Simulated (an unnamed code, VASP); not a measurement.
**PdWSe4 in VASP and in the unnamed code**

File INCAR:

```
SYSTEM = PdWSe4
ALGO = Normal
EDIFF = 1E-6
EDIFFG = -0.04
ENCUT = 600
GGA = PE
IBRION = 2
ISIF = 3
ISMEAR = 0
LASPH = .TRUE.
LCHARG = .FALSE.
LREAL = .FALSE.
LWAVE = .FALSE.
NELM = 80
NSW = 90
PREC = Accurate
SIGMA = 0.1
```

The input KPOINTS:

```
k-points
0
G
  6 6 4
  0 0 0
```

File POSCAR:

```
PdWSe4
1.0
    5.6868832909      0.0000000000      0.0000000000
   -2.8434416455      4.9249853983      0.0000000000
    0.0000000000      0.0000000000      4.3330938505
Pd W Se
1 1 4
Direct
    0.3333333333      0.6666666667      0.0000000000
    0.0000000000      0.0000000000      0.0000000000
    0.6666666667      0.3333333333      0.0000000000
    0.4924609345      0.9849218690      0.5000000000
    0.0150781310      0.5075390655      0.5000000000
    0.4924609345      0.5075390655      0.5000000000
```

Input for the unnamed code:

```yaml
crystal:
  lattice:
    - [5.6868832909, 0.0, 0.0]
    - [-2.8434416455, 4.9249853983, 0.0]
    - [0.0, 0.0, 4.3330938505]
  atoms:
    - { symbol: Pd, position: [0.3333333333, 0.6666666667, 0.0] }
    - { symbol: W, position: [0.0, 0.0, 0.0] }
    - { symbol: Se, position: [0.6666666667, 0.3333333333, 0.0] }
    - { symbol: Se, position: [0.4924609345, 0.984921869, 0.5] }
    - { symbol: Se, position: [0.015078131, 0.5075390655, 0.5] }
    - { symbol: Se, position: [0.4924609345, 0.5075390655, 0.5] }
basis:
  ecutwfc: 420
kpoints:
  mp_grid: { grid: [6, 6, 4] }
hamiltonian:
  xc: pbe
scf:
  occupations: { method: gaussian, width: 0.1 }
  lower_state_search: "off"
output:
  forces: true
  stress: true
  eigenvalues: true
relax:
  adjacent_minimum: "off"
  f_tol: 0.04
  max_steps: 70
  cell: { stress_tol: 0.4 }
```

Change from the starting cell: species swapped into the CePt4Rh type (P-6m2, No. 187).

Alike in both runs: task relaxation of cell and atoms; functional PBE; k mesh 6 × 6 × 4; occupations gaussian, width 0.1 eV; no spin polarisation.

```csv
,VASP,unnamed code
version,VASP 6.6.1,unnamed code
potentials or method,"VASP PAW PBE potentials, release 64 (Pd, W_sv, Se), cutoff 600 eV","scalar-relativistic, plane waves, PAW"
valence electrons in the cell,48,96
```

|  | VASP | unnamed code | unnamed code less VASP |
| --- | --- | --- | --- |
| gap on the k mesh at the Fermi level, each at its own relaxed structure (eV) | none | none | - |
| relaxed volume (Å³/atom) | 24.43 | 24.89 | +0.464 |
| relaxed cell length with the largest relative difference (Å) | 6.987 | 7.126 | +0.1389 |

A gap of «none» marks a metal or a gap that the smearing closes. VASP's potentials hold 48 valence electrons a cell and the unnamed code's 96, so a difference there can come from the potentials and not from the codes.

The k mesh is coarse, so the values compare programs but aren't converged. Spin-orbit coupling is off throughout. Noted on VASP's run: the volume moved by over 15 %.

Time and hardware:

- unnamed code: 8.9 min of wall time on 1 thread of an Intel Xeon at 2.5 GHz (Skylake/Cascade Lake), started by `dft run input.yaml --threads 1 --pin off --max-ram 2560MiB --backend cpu --events-out ev --progress --plain --runs-dir out`.

Each run was timed once on a shared host, so it is rough. The unnamed code's time covers its whole relaxation, of 21 steps. The unnamed code was a development build. These times show the scale of the cost.
